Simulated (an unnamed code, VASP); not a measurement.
## BaTiO3: VASP beside the unnamed code

```
CELL_PARAMETERS angstrom
3.98545 0.00000 0.00000
0.00000 3.98545 0.00000
0.00000 0.00000 4.38950
ATOMIC_POSITIONS crystal
Ba 0.50000 0.50000 0.60622
Ti 0.00000 0.00000 0.11736
O 0.00000 0.50000 0.05564
O 0.50000 0.00000 0.05564
O 0.00000 0.00000 0.52512
```

Change from the starting cell: strain along c alone, the other axes held, atoms relaxed: +4.5 %.

Alike in both runs: functional PBE; k mesh 8 × 8 × 6; occupations gaussian, width 0.02 eV; no spin polarisation.

The unnamed code relaxed the structure, and its values are those at the end. VASP's run is a single point on that final structure, the one shown.

```csv
,VASP,unnamed code
version,VASP 6.6.1,unnamed code
potentials or method,"VASP PAW PBE potentials, release 64 (Ba_sv, Ti_sv, O_h)","scalar-relativistic, plane waves, PAW"
plane-wave cutoff (eV),1340,420
valence electrons in the cell,40,40
```

|  | VASP | unnamed code | unnamed code less VASP |
| --- | --- | --- | --- |
| gap on the k mesh at the Fermi level (eV) | 1.79 | 1.84 | +0.041 |
| least direct gap on the mesh (eV) | 2.46 | 2.49 | +0.032 |
| pressure (GPa) | -1.8 | -2.9 | -1.15 |
| rms of the force components (eV/Å) | 0.029 | 0.001 | -0.0282 |

The unnamed code's warnings: stress scf threshold loose.

Neither program's run includes spin-orbit coupling.

Time and hardware:

|  | VASP | unnamed code |
| --- | --- | --- |
| wall time | not given | 58 s |
| run on | 1 core | 1 thread |
| processor | AMD EPYC 9R45 (Zen 5) | Intel Xeon Platinum 8259CL (Skylake/Cascade Lake) |
| launch command | `mpirun -np 1 vasp_std > vasp.out` | `dft run input.yaml --threads 1 --pin off --max-ram 2560MiB --backend cpu --events-out ev --progress --plain --runs-dir out` |

Each run was timed once on a shared host, so it is rough. The unnamed code's time covers its whole relaxation, of 5 steps. The unnamed code was a development build. These times show the scale of the cost.
